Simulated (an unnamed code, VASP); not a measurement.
# Ca2RuO3 in VASP and in the unnamed code

```
Ca Ru O
1.0
     3.37612    0.00000    0.00000
    -1.68806    2.92381    0.00000
     0.00000    0.00000    7.47772
Ca Ru O
2 1 3
Direct
  0.33333 0.66667 0.31220
  0.66667 0.33333 0.68780
  0.00000 0.00000 0.00000
  0.33333 0.66667 0.87283
  0.66667 0.33333 0.12717
  0.00000 0.00000 0.50000
```

Change from the starting cell: species swapped into the Li3SmBi2 type (P-3m1, No. 164).

Alike in both runs: functional PBE; k mesh 12 × 12 × 4; occupations gaussian, width 0.02 eV; no spin polarisation.

The unnamed code relaxed the structure, and its values are those at the end. VASP's run is a single point on that final structure, the one shown.

|  | VASP | unnamed code |
| --- | --- | --- |
| version | VASP 6.6.1 | unnamed code |
| potentials or method | VASP PAW PBE potentials, release 64 (Ca_sv, Ru_pv, O) | scalar-relativistic, plane waves, PAW |
| plane-wave cutoff (eV) | 520 | 420 |
| valence electrons in the cell | 52 | 54 |

VASP gave:

```
gap on the k mesh at the Fermi level (eV) : 1.51
least direct gap on the mesh (eV)         : 1.74
pressure (GPa)                            : 0.6
rms of the force components (eV/Å)        : 0.009
```

What did the unnamed code give for the same quantities?

gap on the k mesh at the Fermi level (eV): 1.51; least direct gap on the mesh (eV): 1.74; pressure (GPa): 0.0; rms of the force components (eV/Å): 0.001.

With one functional, cell and mesh, what is left measures potentials, basis and numerics. VASP's potentials hold 52 valence electrons a cell and the unnamed code's 54, so a difference there can come from the potentials and not from the codes.

Time and hardware:

|  | VASP | unnamed code |
| --- | --- | --- |
| wall time | not given | 74 s |
| run on | 1 core | 1 thread |
| processor | Intel Xeon 6975P-C (Granite Rapids) | Intel Xeon at 2.5 GHz (Skylake/Cascade Lake) |
| launch command | `mpirun -np 1 vasp_std > vasp.out` | `dft run input.yaml --threads 1 --pin off --max-ram 2560MiB --backend cpu --events-out ev --progress --plain --runs-dir out` |

Each run was timed once on a shared host, so it is rough. The unnamed code's time covers its whole relaxation, of 4 steps. The unnamed code was a development build. These times show the scale of the cost.
